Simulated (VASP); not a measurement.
# Si8CO15 (a cell with a defect) in VASP: settings compared, part 2 of 2

VASP 6.6.1.

## Step 3: Single point, PBE

Contents of INCAR:

```
  PREC = Accurate
  ENCUT = 520
  EDIFF = 1E-6
  ISMEAR = -1
  SIGMA = 0.01
  LREAL = False
  LASPH = True
  NELM = 120
  ALGO = Normal
  ISIF = 2
  LWAVE = False
  LCHARG = True
  GGA = PE
  LELF = True
  LVHAR = True
  NELECT = 128.0
  NBANDS = 81
  GGA_COMPAT = False
```

Contents of KPOINTS:

```
Automatic mesh
0
Gamma
  1 1 1
```

Contents of POSCAR:

```
Si8CO15
1.0
    0.0000000000      5.0813926894      7.0944098913
    5.0813926894      0.0000000000      7.0944098913
    5.0813926894      5.0813926894      0.0000000000
Si O C
8 15 1
Direct
    0.2375208183      0.2537741112      0.4637793291
    0.7375761746      0.7581419273      0.9518041458
    0.0792125360      0.6685795630      0.1238856073
    0.5863474596      0.1690102187      0.6174853425
    0.4272173574      0.8234498500      0.3840160561
    0.9062819563      0.3294063584      0.8848457181
    0.0048954226      0.0042304037      0.2881532636
    0.5177851566      0.4916903642      0.7825695497
    0.0719120149      0.2433606502      0.6738510259
    0.5327623571      0.8051629145      0.1279569708
    0.5088022268      0.3023153592      0.7790444516
    0.9939361423      0.8445124523      0.2407896974
    0.3935234693      0.2667858718      0.5173856928
    0.8960281485      0.7634795997      1.0109548342
    0.1920197290      0.8807925568      0.4041110135
    0.6983984433      0.3445693371      0.9371906672
    0.0364517615      0.1512101923      0.0703179076
    0.3587222834      0.0645988249      0.3536737718
    0.8719869407      0.5358254390      0.8873047739
    0.2935909016      0.6105796200      0.9613183904
    0.7790389772      0.1543057144      0.4296920969
    0.1074859135      0.4680988557      0.3026774273
    0.6696558662      0.9307601977      0.7383080086
    0.5809559805      0.6275803801      0.5581852311
```

Potentials or basis: VASP PAW PBE potentials, release 64 (Si, O, C).

Launch:

```console
cat potpaw_PBE.64/Si/POTCAR potpaw_PBE.64/O/POTCAR potpaw_PBE.64/C/POTCAR > POTCAR
mpirun -np 1 vasp_gam > vasp.out
```

OUTCAR:

```text
PREC = Accurate
   ENCUT = 520
   EDIFF = 1E-6
   ISMEAR = -1
   LREAL = False
   LASPH = True
   NELM = 120
   ISIF = 2
   GGA = PE
   NELECT = 128.0

 ion  position               nearest neighbor table
   1  0.238  0.254  0.464-  18 1.60  22 1.62   9 1.62  13 1.64   3 3.14   6 3.14
   2  0.738  0.758  0.952-  10 1.60  19 1.62  23 1.62  14 1.64   4 3.10   5 3.13
   3  0.079  0.669  0.124-  20 1.60  22 1.62  12 1.63  14 1.63   1 3.14
   4  0.586  0.169  0.617-  11 1.61  23 1.62  21 1.63  13 1.63   2 3.10   8 3.10   7 3.12
   5  0.427  0.823  0.384-  24 1.70  18 1.70  10 1.71  15 1.72   8 3.04   2 3.13
   6  0.906  0.329  0.885-  16 1.62  19 1.63   9 1.63  17 1.64   8 2.98   7 3.04   1 3.14
   7  0.005  0.004  0.288-  15 1.61  17 1.62  12 1.63  21 1.63   6 3.04   4 3.12
   8  0.518  0.492  0.783-  24 1.69  20 1.70  11 1.72  16 1.72   6 2.98   5 3.04   4 3.10
   9  0.072  0.243  0.674-   1 1.62   6 1.63
  10  0.533  0.805  0.128-   2 1.60   5 1.71
  11  0.509  0.302  0.779-   4 1.61   8 1.72
  12  0.994  0.845  0.241-   3 1.63   7 1.63
  13  0.394  0.267  0.517-   4 1.63   1 1.64
  14  0.896  0.763  0.011-   3 1.63   2 1.64
[... 8 lines left out ...]
  23  0.670  0.931  0.738-   2 1.62   4 1.62
  24  0.581  0.628  0.558-   8 1.69   5 1.70

  LATTYP: Found a body centered tetragonal cell.
 ALAT       =     7.1861744571
 C/A-ratio  =     1.9744608021

  Lattice vectors:

 A1 = (  -5.0813926894,   0.0000000000,   7.0944098913)
 A2 = (   5.0813926894,   0.0000000000,   7.0944098913)
 A3 = (   0.0000000000,   5.0813926894,  -7.0944098913)

Analysis of symmetry for initial positions (statically):
=====================================================================
 Subroutine PRICEL returns:
 Original cell was already a primitive cell.

 Routine SETGRP: Setting up the symmetry group for a
 body centered tetragonal supercell.

 Subroutine GETGRP returns: Found  1 space group operations
 (whereof  1 operations were pure point group operations)
[... 159 lines left out ...]
  Thomas-Fermi vector in A             =   2.289678
   LORBIT       =      0    0 simple, 1 ext, 2 COOP (PROOUT), +10 PAW based schemes
   GGA     = PE    functional components
   LHFCALC =     F    Hartree Fock is set to
   AEXX    =    0.0000 exact exchange contribution
   IVDW    =     0    specifies the selected vdW correction
   LEPSILON=     F    determine dielectric tensor
   LRPA    =     F    only Hartree local field effects (RPA)
 non-spin polarized calculation
  energy-cutoff  :      520.00
  volume of cell :      366.36
 maximum number of plane-waves:      4932
 NGX is ok and might be reduce to    70

 number of electron     127.9999998 magnetization

 Free energy of the ion-electron system (eV)
  ---------------------------------------------------
  ext. energy  EPLUGINS =         0.00000000
  ---------------------------------------------------
  free energy    TOTEN  =      -179.86348121 eV

  energy without entropy =     -179.86348121  energy(sigma->0) =     -179.86348121

 E-fermi :   3.6610     XC(G=0):  -8.3239

 val. band max:        3.3749342818   @ k =   0.0000   0.0000   0.0000
 cond. band min:       5.2680974933   @ k =   0.0000   0.0000   0.0000
 fundamental gap:      1.8931632115
 Fermi energy:         3.6609868820

 k-point     1 :       0.0000    0.0000    0.0000
  band No.  band energies     occupation
      1     -19.6814      2.00000
      2     -18.9016      2.00000
      3     -18.8876      2.00000
      4     -18.8789      2.00000
      5     -18.8689      2.00000
      6     -18.1874      2.00000
[... 68 lines left out ...]
     75       9.1352      0.00000
     76       9.1729      0.00000
 [bands above 76 left out]

------------------------ aborting loop because EDIFF is reached ----------------------------------------

  FORCE on cell =-STRESS in cart. coord.  units (eV):
  Direction    XX          YY          ZZ          XY          YZ          ZX
  --------------------------------------------------------------------------------------
  -------------------------------------------------------------------------------------
  Total       13.8956156     16.0728214     15.4120140     -0.1889379     -4.7119165      0.8230526
  in kB       60.7682298     70.2895741     67.3997347     -0.8262623    -20.6061273      3.5993691
  external PRESSURE =      66.1525129 kB  Pullay stress =       0.0000000 kB

 VOLUME and BASIS-vectors are now :
 -----------------------------------------------------------------------------
  energy-cutoff  :      520.00
  volume of cell :      366.36
      direct lattice vectors                 reciprocal lattice vectors
     0.000000000  5.081392689  7.094409891    -0.098398221  0.098398221  0.070478025
     5.081392689  0.000000000  7.094409891     0.098398221 -0.098398221  0.070478025
     5.081392689  5.081392689  0.000000000     0.098398221  0.098398221 -0.070478025

 POSITION                                       TOTAL-FORCE (eV/Angst)
 -----------------------------------------------------------------------------------
      3.64617      3.56358      3.48545         0.014331     -0.033265     -0.007681
      8.68891      8.58440     10.61124        -0.021417      0.025661      0.005495
      4.02683      1.03202      5.30514         0.023306     -0.027292     -0.016733
      3.99649      6.11715      5.35882         0.005588     -0.045610      0.018424
      6.13561      4.12220      8.87275        -0.064321      0.121637     -0.058357
      6.17009      9.10142      8.76648        -0.018658      0.011039      0.032880
[... 16 lines left out ...]
      8.48119      7.15442     11.35401         0.012018      0.037566     -0.012862
      6.02534      5.78842      8.57385         0.004480     -0.042339     -0.054199
 -----------------------------------------------------------------------------------
    total drift:                                0.001075      0.000391     -0.001096

  FREE ENERGIE OF THE ION-ELECTRON SYSTEM (eV)
  ---------------------------------------------------
  free  energy   TOTEN  =      -179.8634812122 eV

  energy  without entropy=     -179.8634812122  energy(sigma->0) =     -179.86348121
```

stdout:

```text
POSCAR found type information on POSCAR SiO C
 POSCAR found :  3 types and      24 ions
 scaLAPACK will be used
 -----------------------------------------------------------------------------
|                                                                             |
|                                                                             |
|     You have a (more or less) 'large supercell' and for larger cells it     |
|     might be more efficient to use real-space projection operators.         |
|     Therefore, try LREAL= Auto in the INCAR file.                           |
|     Mind: For very accurate calculation, you might also keep the            |
|     reciprocal projection scheme (i.e. LREAL=.FALSE.).                      |
|                                                                             |
 -----------------------------------------------------------------------------

 LDA part: xc-table for (Slater+PW92), standard interpolation
 POSCAR, INCAR and KPOINTS ok, starting setup
 FFT: planning ... GRIDC
 FFT: planning ... GRID_SOFT
 FFT: planning ... GRID
 WAVECAR not read
 entering main loop
 the old and the new charge density differ
 old charge density:   126.00000 new  128.00000
    0.405E+01
```

It took 1.8 min on 1 thread of Intel Xeon 8481C, shared host; peak memory 0.56 GiB.

What came out:

```
Free energy   : -179.8635 eV
Largest force : 0.149 eV/Å
```

Forces in eV/Å, atoms in the order of the input:
```
Si   0.014 -0.033 -0.008
Si  -0.021  0.026  0.005
Si   0.023 -0.027 -0.017
Si   0.006 -0.046  0.018
Si  -0.064  0.122 -0.058
Si  -0.019  0.011  0.033
Si   0.011  0.001 -0.001
Si   0.000 -0.061  0.099
O    0.005  0.015  0.012
O    0.032 -0.025  0.044
O    0.010  0.013 -0.024
O   -0.015  0.003  0.011
O    0.006  0.023 -0.002
O    0.008  0.011  0.010
O    0.022 -0.018  0.013
O    0.021  0.000 -0.053
O   -0.007 -0.012 -0.009
O    0.004 -0.011  0.002
O    0.018 -0.016  0.011
O   -0.034 -0.003 -0.007
O   -0.028  0.005 -0.016
O   -0.009  0.028  0.004
O    0.012  0.038 -0.013
C    0.004 -0.042 -0.054
```

Caveat: the k points lie up to 0.98 Å⁻¹ apart, too coarse for converged energies, forces and pressures; the cell carries a net charge on a neutralising background, which shifts energy and pressure; the cell is charged against a uniform background, so pressure and absolute levels hang on convention.
